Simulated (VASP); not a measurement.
# KAuF3 (Pm-3m) in VASP: a series of runs, part 3 of 3

VASP 6.6.1. The steps go on from the part before.

## Step 5: Single point, LDA

This run uses another cell than the first one, of 16.52 Å³/atom.

INCAR reads:

```
PREC = Accurate ; ENCUT = 600
EDIFF = 1E-6 ; ISMEAR = -1
SIGMA = 0.05 ; LREAL = False
LASPH = True ; NELM = 120
ALGO = Normal ; ISIF = 2
LWAVE = False ; LCHARG = False
NBANDS = 28 ; GGA_COMPAT = False
```

KPOINTS reads:

```
Automatic mesh
0
Gamma
  4 4 4
```

POSCAR reads:

```
KAuF3
1.0
    4.3546369436      0.0000000000      0.0000000000
    0.0000000000      4.3546369436      0.0000000000
    0.0000000000      0.0000000000      4.3546369436
K Au F
1 1 3
Direct
    0.0000000000      0.0000000000      0.0000000000
    0.5000000000      0.5000000000      0.5000000000
    0.5000000000      0.5000000000      0.0000000000
    0.0000000000      0.5000000000      0.5000000000
    0.5000000000      0.0000000000      0.5000000000
```

Potentials or basis: VASP PAW LDA potentials, release 64 (K_sv, Au, F).

Command:

```
$ cat potpaw_LDA.64/K_sv/POTCAR potpaw_LDA.64/Au/POTCAR potpaw_LDA.64/F/POTCAR > POTCAR
$ mpirun -np 1 vasp_std > vasp.out
```

OUTCAR:

```text
PREC = Accurate
   ENCUT = 600
   EDIFF = 1E-6
   ISMEAR = -1
   LREAL = False
   LASPH = True
   NELM = 120
   ISIF = 2

 ion  position               nearest neighbor table
   1  0.000  0.000  0.000-
   2  0.500  0.500  0.500-   3 2.18   4 2.18   5 2.18   3 2.18   5 2.18   4 2.18
   3  0.500  0.500  0.000-   2 2.18   2 2.18
   4  0.000  0.500  0.500-   2 2.18   2 2.18
   5  0.500  0.000  0.500-   2 2.18   2 2.18

  LATTYP: Found a simple cubic cell.
 ALAT       =     4.3546369436

  Lattice vectors:

 A1 = (   4.3546369436,   0.0000000000,   0.0000000000)
 A2 = (   0.0000000000,   4.3546369436,   0.0000000000)
 A3 = (   0.0000000000,   0.0000000000,   4.3546369436)

Analysis of symmetry for initial positions (statically):
=====================================================================
 Subroutine PRICEL returns:
 Original cell was already a primitive cell.

 Routine SETGRP: Setting up the symmetry group for a
 simple cubic supercell.

 Subroutine GETGRP returns: Found 48 space group operations
 (whereof 48 operations were pure point group operations)
 out of a pool of 48 trial point group operations.

The static configuration has the point symmetry O_h .

Analysis of symmetry for dynamics (positions and initial velocities):
=====================================================================
 Subroutine PRICEL returns:
 Original cell was already a primitive cell.

 Routine SETGRP: Setting up the symmetry group for a
 simple cubic supercell.

 Subroutine GETGRP returns: Found 48 space group operations
 (whereof 48 operations were pure point group operations)
 out of a pool of 48 trial point group operations.

The dynamic configuration has the point symmetry O_h .

 Subroutine INISYM returns: Found 48 space group operations
 (whereof 48 operations are pure point group operations),
[... 103 lines left out ...]
   EFERMI_NEDOS =   21; number of points for ismear=-14 and -15
   IALGO  =     38    algorithm
   IMIX   =      4    mixing-type and parameters
     AMIX     =   0.40;   BMIX     =  1.00
     AMIX_MAG =   1.60;   BMIX_MAG =  1.00
  volume/ion in A,a.u.               =      16.52       111.45
  Fermi-wavevector in a.u.,A,eV,Ry     =   1.296336  2.449719 22.864405  1.680486
  Thomas-Fermi vector in A             =   2.427799
   LORBIT       =      0    0 simple, 1 ext, 2 COOP (PROOUT), +10 PAW based schemes
   GGA     = CA    functional components
   LHFCALC =     F    Hartree Fock is set to
   AEXX    =    0.0000 exact exchange contribution
   IVDW    =     0    specifies the selected vdW correction
   LEPSILON=     F    determine dielectric tensor
   LRPA    =     F    only Hartree local field effects (RPA)
 non-spin polarized calculation
  energy-cutoff  :      600.00
  volume of cell :       82.58
 maximum number of plane-waves:      2800
 NGX is ok and might be reduce to    36

 number of electron      40.9999955 magnetization

 Free energy of the ion-electron system (eV)
  ---------------------------------------------------
  ext. energy  EPLUGINS =         0.00000000
  ---------------------------------------------------
  free energy    TOTEN  =       -20.52209339 eV

  energy without entropy =      -20.51029835  energy(sigma->0) =      -20.51619587

 E-fermi :   1.4848     XC(G=0):  -9.8944

 val. band max:        1.2686376383   @ k =   0.5000   0.5000   0.2500
 cond. band min:       1.5391512554   @ k =   0.5000   0.2500   0.0000
 fundamental gap:      0.2705136171
 Fermi energy:         1.4847706137

 k-point     1 :       0.0000    0.0000    0.0000
  band No.  band energies     occupation
      1     -27.6153      2.00000
      2     -21.4927      2.00000
      3     -21.1591      2.00000
      4     -21.1591      2.00000
      5     -11.3170      2.00000
      6     -11.3170      2.00000
[... 299 lines left out ...]
     27      10.8921      0.00000
     28      10.8921      0.00000

------------------------ aborting loop because EDIFF is reached ----------------------------------------

  FORCE on cell =-STRESS in cart. coord.  units (eV):
  Direction    XX          YY          ZZ          XY          YZ          ZX
  --------------------------------------------------------------------------------------
  -------------------------------------------------------------------------------------
  Total       -0.7096153     -0.7096153     -0.7096153      0.0000000      0.0000000     -0.0000000
  in kB      -13.7682172    -13.7682172    -13.7682172      0.0000000      0.0000000     -0.0000000
  external PRESSURE =     -13.7682172 kB  Pullay stress =       0.0000000 kB

 VOLUME and BASIS-vectors are now :
 -----------------------------------------------------------------------------
  energy-cutoff  :      600.00
  volume of cell :       82.58
      direct lattice vectors                 reciprocal lattice vectors
     4.354636944  0.000000000  0.000000000     0.229640269  0.000000000  0.000000000
     0.000000000  4.354636944  0.000000000     0.000000000  0.229640269  0.000000000
     0.000000000  0.000000000  4.354636944     0.000000000  0.000000000  0.229640269

 POSITION                                       TOTAL-FORCE (eV/Angst)
 -----------------------------------------------------------------------------------
      0.00000      0.00000      0.00000         0.000000      0.000000      0.000000
      2.17732      2.17732      2.17732         0.000000      0.000000      0.000000
      2.17732      2.17732      0.00000         0.000000      0.000000      0.000000
      0.00000      2.17732      2.17732         0.000000      0.000000      0.000000
      2.17732      0.00000      2.17732         0.000000      0.000000      0.000000
 -----------------------------------------------------------------------------------
    total drift:                                0.000000      0.000000      0.000000

  FREE ENERGIE OF THE ION-ELECTRON SYSTEM (eV)
  ---------------------------------------------------
  free  energy   TOTEN  =       -20.5220933942 eV

  energy  without entropy=      -20.5102983513  energy(sigma->0) =      -20.51619587
```

OSZICAR:

```text
N       E                     dE             d eps       ncg     rms          rms(c)
DAV:   1     0.347145727353E+03    0.34715E+03   -0.24112E+04   560   0.158E+03
DAV:   2     0.676770114334E+00   -0.34647E+03   -0.33315E+03   620   0.386E+02
DAV:   3    -0.224863804689E+02   -0.23163E+02   -0.22845E+02   708   0.936E+01
DAV:   4    -0.231974692324E+02   -0.71109E+00   -0.70962E+00   912   0.140E+01
DAV:   5    -0.232027795035E+02   -0.53103E-02   -0.53094E-02   664   0.111E+00    0.165E+01
DAV:   6    -0.206930244133E+02    0.25098E+01   -0.10546E+01   636   0.245E+01    0.136E+01
DAV:   7    -0.205810693535E+02    0.11196E+00   -0.73986E-01   636   0.688E+00    0.925E+00
DAV:   8    -0.205390659294E+02    0.42003E-01   -0.27878E-01   660   0.398E+00    0.243E+00
DAV:   9    -0.205222918888E+02    0.16774E-01   -0.53073E-02   668   0.159E+00    0.249E-01
DAV:  10    -0.205220687501E+02    0.22314E-03   -0.24382E-03   736   0.341E-01    0.886E-02
DAV:  11    -0.205220932810E+02   -0.24531E-04   -0.85588E-05   788   0.689E-02    0.481E-02
DAV:  12    -0.205220934602E+02   -0.17923E-06   -0.35523E-05   652   0.419E-02    0.580E-03
DAV:  13    -0.205220933942E+02    0.65985E-07   -0.13602E-06   592   0.975E-03
   1 F= -.20522093E+02 E0= -.20516196E+02  d E =-.117950E-01
```

stdout:

```text
POSCAR found type information on POSCAR K AuF
 POSCAR found :  3 types and       5 ions
 scaLAPACK will be used
 LDA part: xc-table for (Slater(with rela. corr.)+CA(PZ))
 , standard interpolation
 POSCAR, INCAR and KPOINTS ok, starting setup
 FFT: planning ... GRIDC
 FFT: planning ... GRID_SOFT
 FFT: planning ... GRID
 WAVECAR not read
 entering main loop
```

Run time: 17 s. Hardware: 1 thread of Intel Xeon 8481C, shared host; peak memory 0.18 GiB.

What came out:

- Free energy: -20.5221 eV
- Pressure: -1.4 GPa
- Band gap on the k mesh: zero (an odd number of electrons rules out a gap without spin polarisation)

Levels at points of the mesh, in eV from the Fermi level:
```csv
k point,band 17,band 18,band 19,band 20,band 21,band 22,band 23,band 24
"(0.00, 0.00, 0.00)",-3.19,-3.19,-3.19,-2.42,-2.42,0.56,6.10,6.10
"(0.50, 0.00, 0.00)",-3.18,-2.41,-2.05,-2.05,-1.04,3.58,4.79,6.81
"(0.50, 0.50, 0.00)",-2.05,-2.05,-1.84,-1.64,0.99,4.75,6.71,6.71
"(0.50, 0.50, 0.50)",-1.61,-1.61,-1.61,0.99,0.99,5.76,5.76,5.76
```

Caveat: the k points lie up to 0.36 Å⁻¹ apart, too coarse for converged energies and pressures of a metal; spin-orbit coupling is left out, which moves the levels of the heavy elements; an odd number of electrons without spin polarisation forces a metal; a magnetic or distorted state may lie lower.

## Step 6: The runs side by side

| task | cell | gap on the mesh (eV) | pressure (GPa) |
| --- | --- | --- | --- |
| single point | a = 4.297 Å, 5 atoms | none | 2.0 |
| relaxation of cell and atoms | relaxed from a = 4.326 Å, 5 atoms | none | 0.0 |
| single point | a = 4.326 Å, 5 atoms | none | 0.2 |
| single point | a = 4.355 Å, 5 atoms | none | -1.4 |

Alike in all rows: level LDA; potentials or basis VASP PAW LDA potentials, release 64 (K_sv, Au, F); no spin polarisation; k mesh 4 × 4 × 4; cutoff (eV) 600; smearing fermi-dirac 0.05 eV.

Caveats: all runs use coarse meshes; spin-orbit coupling is left out, which moves the levels of the heavy elements; an odd number of electrons without spin polarisation forces a metal; a magnetic or distorted state may lie lower.

Absolute energies hang on the potentials; compare differences alone.

The gap in the log of VASP goes by the Fermi energy; the results here count the filled bands.